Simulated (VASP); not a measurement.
MgO: dielectric tensor with r2SCAN

The system is MgO.

```
CELL_PARAMETERS angstrom
3.24663 0.00000 0.00000
-1.62332 2.81167 0.00000
0.00000 0.00000 10.39563
ATOMIC_POSITIONS crystal
Mg 0.00000 0.00000 0.99786
Mg 0.33333 0.66667 0.24922
Mg 0.00000 0.00000 0.49786
Mg 0.66667 0.33333 0.74922
O 0.00000 0.00000 0.18915
O 0.33333 0.66667 0.43878
O 0.00000 0.00000 0.68915
O 0.66667 0.33333 0.93878
```

* Program: VASP 6.6.1
* Task: dielectric tensor
* Functional: r2SCAN
* Potentials or basis: VASP PAW PBE potentials, release 64 (Mg, O)
* Cutoff: 520 eV
* k mesh: 9 × 9 × 2
* Occupations: gaussian, width 0.01 eV
* Spin: no spin polarisation
* Dipole correction: no
* Further INCAR settings: ALGO = Normal; EDIFF = 1e-08

```yaml
Band_gap_on_the_k_mesh: 4.29 eV
Electronic_dielectric_tensor_diagonal: 2.77, 2.77, 2.80
Born_charges_mean_of_the_diagonal: Mg +1.83, +1.81 (each value once); O -1.82 e
```

Levels at points of the mesh, in eV from the valence-band top:
| k point | band 12 | band 13 | band 14 | band 15 | band 16 | band 17 | band 18 | band 19 | band 20 | band 21 |
| --- | --- | --- | --- | --- | --- | --- | --- | --- | --- | --- |
| (0.00, 0.00, 0.00) | -0.23 | -0.23 | -0.12 | -0.12 | 0.00 | 4.29 | 6.66 | 6.76 | 9.55 | 10.75 |
| (0.00, 0.00, 0.50) | -0.32 | -0.16 | -0.16 | -0.16 | -0.16 | 5.11 | 5.11 | 8.37 | 8.37 | 12.06 |

Electronic dielectric tensor:
```
2.77 0.00 0.00
0.00 2.77 0.00
0.00 0.00 2.80
```

Born effective charge tensors (e):
atom 1, Mg
```
1.80 0.00 0.00
0.00 1.80 0.00
0.00 0.00 1.89
```
atom 2, Mg
```
1.82 0.00 0.00
0.00 1.82 0.00
0.00 0.00 1.80
```
atom 3, Mg
```
1.80 0.00 0.00
0.00 1.80 0.00
0.00 0.00 1.89
```
atom 4, Mg
```
1.82 0.00 0.00
0.00 1.82 0.00
0.00 0.00 1.80
```
atom 5, O
```
-1.80  0.00  0.00
 0.00 -1.80  0.00
 0.00  0.00 -1.86
```
atom 6, O
```
-1.82  0.00  0.00
 0.00 -1.82  0.00
 0.00  0.00 -1.83
```
atom 7, O
```
-1.80  0.00  0.00
 0.00 -1.80  0.00
 0.00  0.00 -1.86
```
atom 8, O
```
-1.82  0.00  0.00
 0.00 -1.82  0.00
 0.00  0.00 -1.83
```

Dipole moments of the cell (e·Å, modulo the quantum): ionic 0.000, 0.000, 26.232; electronic 0.000, 0.000, -0.474

Wall time 2.7 h on 1 thread of AMD EPYC 9755 128-Core Processor, with other jobs on the host, peak memory 0.69 GiB.
